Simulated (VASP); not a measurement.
Here is a VASP 6.6.1 calculation.

The input INCAR:

```
SYSTEM = K2As3
  PREC = Accurate
  ENCUT = 600
  EDIFF = 1E-6
  ISMEAR = 0
  SIGMA = 0.1
  LREAL = .False.
  LASPH = .True.
  NELM = 100
  ALGO = Normal
  ISIF = 3
  LWAVE = .False.
  LCHARG = .False.
  GGA = PE
  IBRION = 2
  NSW = 100
  EDIFFG = -0.01
```

KPOINTS

```
regular mesh
0
Gamma
  12 12 4
  0 0 0
```

File POSCAR:

```
K2As3
1.0
    3.9260721028      0.0000000000      0.0000000000
   -1.9630360514      3.4000781781      0.0000000000
    0.0000000000      0.0000000000     11.4979184407
K As
2 3
Direct
    0.3333333333      0.6666666667      0.2094158706
    0.6666666667      0.3333333333      0.7905841294
    0.0000000000      0.0000000000      0.0000000000
    0.3333333333      0.6666666667      0.5502181799
    0.6666666667      0.3333333333      0.4497818201
```

Potentials or basis: VASP PAW PBE potentials, release 64 (K_sv, As).

Launch:

```bash
$ cat potpaw_PBE.64/K_sv/POTCAR potpaw_PBE.64/As/POTCAR > POTCAR
$ mpirun -np 1 vasp_std > vasp.out
```

Q: Estimate the relaxed volume.

A: 31.36 Å³/atom.

Q: Predict the band gap on the k mesh.

A: Zero (an odd number of electrons rules out a gap without spin polarisation).

Q: Predict the relaxed cell.

A: a = 3.963 Å, b = 3.963 Å, c = 11.529 Å, α = 90.00°, β = 90.00°, γ = 120.00°.

Q: What does it give for the space group after relaxing (to 0.1 Å)?

A: P-3m1 (No. 164).

The path:
| step | energy change (eV) | largest force (eV/Å) | pressure (GPa) | volume (Å³) |
| --- | --- | --- | --- | --- |
| 1 | 0.0000 | 0.0204 | 0.45 | 153.49 |
| 2 | -0.0031 | 0.0805 | 0.09 | 155.39 |
| 3 | -0.0033 | 0.1039 | 0.01 | 155.84 |
| 4 | -0.0043 | 0.0526 | 0.00 | 156.35 |
| 5 | -0.0047 | 0.0151 | -0.02 | 156.97 |
| 6 | -0.0047 | 0.0159 | -0.03 | 156.92 |
| 7 | -0.0046 | 0.0168 | -0.04 | 156.82 |
| 8 | -0.0047 | 0.0167 | -0.01 | 156.87 |
| 9 | -0.0047 | 0.0163 | -0.01 | 156.90 |
| 10 | -0.0047 | 0.0126 | -0.01 | 156.86 |
| 11 | -0.0048 | 0.0059 | 0.01 | 156.80 |

Caveat: an odd number of electrons without spin polarisation forces a metal; a magnetic or distorted state may lie lower.

Timing: the PBE cell relaxation behind this (5 atoms in its input) needed 23 min (wall time) on one MPI rank of Intel Xeon Platinum 8259CL (Skylake/Cascade Lake). The host was shared with other jobs.
